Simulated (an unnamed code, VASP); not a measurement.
# Two plane-wave programs on Zr3HC2

Contents of INCAR:

```
PREC = Accurate
ENCUT = 520
EDIFF = 1E-6
ISMEAR = 0
SIGMA = 0.5
LREAL = F
LASPH = T
NELM = 80
ALGO = Normal
ISIF = 2
LWAVE = F
LCHARG = F
GGA = PS
NBANDS = 32
```

Contents of KPOINTS:

```
regular mesh
0
Gamma
  8 8 3
```

File POSCAR:

```
Zr3HC2
1.0
    3.3595800000      0.0000000000      0.0000000000
   -1.6797900000      2.9094820000      0.0000000000
    0.0000000000      0.0000000000      8.0238460000
Zr H C
3 1 2
Direct
    0.0000000000      0.0000000000      0.5000000000
    0.3333333333      0.6666666667      0.1780850000
    0.6666666667      0.3333333333      0.8219150000
    0.0000000000      0.0000000000      0.0000000000
    0.3333333333      0.6666666667      0.6755830000
    0.6666666667      0.3333333333      0.3244170000
```

Input for the unnamed code:

```yaml
crystal:
  lattice:
    - [3.35958, 0.0, 0.0]
    - [-1.67979, 2.909482, 0.0]
    - [0.0, 0.0, 8.023846]
  atoms:
    - { symbol: Zr, position: [0.0, 0.0, 0.5] }
    - { symbol: Zr, position: [0.3333333333333333, 0.6666666666666666, 0.178085] }
    - { symbol: Zr, position: [0.6666666666666666, 0.3333333333333333, 0.821915] }
    - { symbol: H, position: [0.0, 0.0, 0.0] }
    - { symbol: C, position: [0.3333333333333333, 0.6666666666666666, 0.675583] }
    - { symbol: C, position: [0.6666666666666666, 0.3333333333333333, 0.324417] }
basis:
  ecutwfc: 517.016338673772
kpoints:
  mp_grid:
    grid: [8, 8, 3]
hamiltonian:
  xc: pbesol
scf:
  occupations:
    method: gaussian
    width: 0.5
output:
  forces: true
  stress: true
```

Alike in both runs: task single point; functional PBEsol; k mesh 8 × 8 × 3; occupations gaussian, width 0.5 eV; no spin polarisation.

|  | VASP | unnamed code |
| --- | --- | --- |
| version | VASP 6.6.1 | unnamed code |
| potentials or method | VASP PAW PBE potentials, release 64 (Zr_sv, H, C), cutoff 520 eV | plane waves, PAW |
| valence electrons in the cell | 45 | 45 |

```tsv
	VASP	unnamed code	unnamed code less VASP
pressure (GPa)	-6.2	-6.4	-0.25
traceless stress, the component that is largest in VASP (GPa)	0.59	0.60	+0.009
rms of the force components (eV/Å)	0.116	0.123	+0.0069
```

VASP's potentials were made for PBE, not for PBEsol. Atom by atom the forces differ by 0.007 eV/Å (rms over components).
